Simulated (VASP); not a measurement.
A run of VASP 6.6.1:

POSCAR

```
NaI
1.0
    0.0000000000      3.1755025176      3.1755025176
    3.1755025176      0.0000000000      3.1755025176
    3.1755025176      3.1755025176      0.0000000000
Na I
1 1
Direct
    0.0000000000      0.0000000000      0.0000000000
    0.5000000000      0.5000000000      0.5000000000
```

The input INCAR.step1:

```
SYSTEM = NaI
ALGO = Normal ; EDIFF = 1E-5
ENCUT = 520 ; GGA = PE
ISIF = 2 ; ISMEAR = -1
LASPH = .True. ; LCHARG = .False.
LREAL = .False. ; LWAVE = .True.
NBANDS = 14 ; NELM = 80
PREC = Accurate ; SIGMA = 0.05
```

The input INCAR.step2:

```
SYSTEM = NaI
ALGO = Normal ; EDIFF = 1E-7
ENCUT = 520 ; GGA = PE
HFSCREEN = 0.2079 ; ISIF = 2
ISMEAR = -1 ; ISTART = 1
LASPH = .True. ; LCHARG = .False.
LHFCALC = .True. ; LREAL = .False.
LWAVE = .False. ; NBANDS = 14
NELM = 80 ; PREC = Accurate
PRECFOCK = Normal ; SIGMA = 0.05
```

KPOINTS

```
k-points
0
Gamma
  4 4 4
  0 0 0
```

Potentials or basis: VASP PAW PBE potentials, release 64 (Na_pv, I).

Run with:

```bash
$ cat potpaw_PBE.64/Na_pv/POTCAR potpaw_PBE.64/I/POTCAR > POTCAR
$ cp INCAR.step1 INCAR
$ mpirun -np 1 vasp_std > vasp.out
$ cp INCAR.step2 INCAR
$ mpirun -np 1 vasp_std > vasp.out
```

Hardware: 1 thread of Intel(R) Xeon(R) 6975P-C (Granite Rapids), on a shared host.

Task: Estimate the wall time of this run.

Result: Run time: 4.1 min on 1 thread of Intel(R) Xeon(R) 6975P-C (Granite Rapids), with other jobs on the host, peak memory 0.3 GiB. Counts: k points 8.
